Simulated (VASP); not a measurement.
Here is a VASP 6.6.1 calculation.

The input INCAR:

```
SYSTEM = CdCoCl4
ALGO = Normal ; EDIFF = 1E-6
ENCUT = 600 ; GGA = PE
GGA_COMPAT = .False. ; ISIF = 2
ISMEAR = 0 ; ISPIN = 2
KPAR = 4 ; LASPH = .True.
LCHARG = .False. ; LMAXMIX = 4
LORBIT = 11 ; LREAL = .False.
LWAVE = .False. ; MAGMOM = 0 2.76 0 0 0.11 0.11
NBANDS = 38 ; NELM = 200
PREC = Accurate ; SIGMA = 0.02
```

The input KPOINTS:

```
k-points
0
Gamma
  6 6 10
  0 0 0
```

The input POSCAR:

```
CdCoCl4
1.0
    4.2992657577     -4.2645021346      0.0000000000
    4.2992657577      4.2645021346      0.0000000000
    0.0000000000      0.0000000000      3.8052334978
Cd Co Cl
1 1 4
Direct
    0.0000000000      0.0000000000      0.0000000000
    0.5000000000      0.5000000000      0.5000000000
    0.2100593041      0.7899406959      0.5000000000
    0.7899406959      0.2100593041      0.5000000000
    0.3186829314      0.3186829314      0.0000000000
    0.6813170686      0.6813170686      0.0000000000
```

Potentials or basis: VASP PAW PBE potentials, release 64 (Cd, Co, Cl).

Command:

```bash
$ cat potpaw_PBE.64/Cd/POTCAR potpaw_PBE.64/Co/POTCAR potpaw_PBE.64/Cl/POTCAR > POTCAR
$ mpirun -np 4 vasp_std > vasp.out
```

Question: Predict the pressure.

Answer: 0.1 GPa.

Question: Estimate the band gap on the k mesh.

Answer: 0.38 eV (least direct gap 0.44 eV).

Forces on the atoms (eV/Å):
```
Cd   0.000  0.000  0.000
Co   0.000  0.000  0.000
Cl   0.000 -0.037  0.000
Cl   0.000  0.037  0.000
Cl   0.020  0.000  0.000
Cl  -0.020  0.000  0.000
```

Caveat: a cell with one magnetic atom can't hold antiferromagnetic order, which such compounds often take. A k mesh can miss the band edges.

Timing: the PBE single point behind this (6 atoms in its input) took 4.8 min of wall time on 4 MPI ranks of Intel Xeon Platinum 8488C (Sapphire Rapids). The host was shared, so the time is rough.
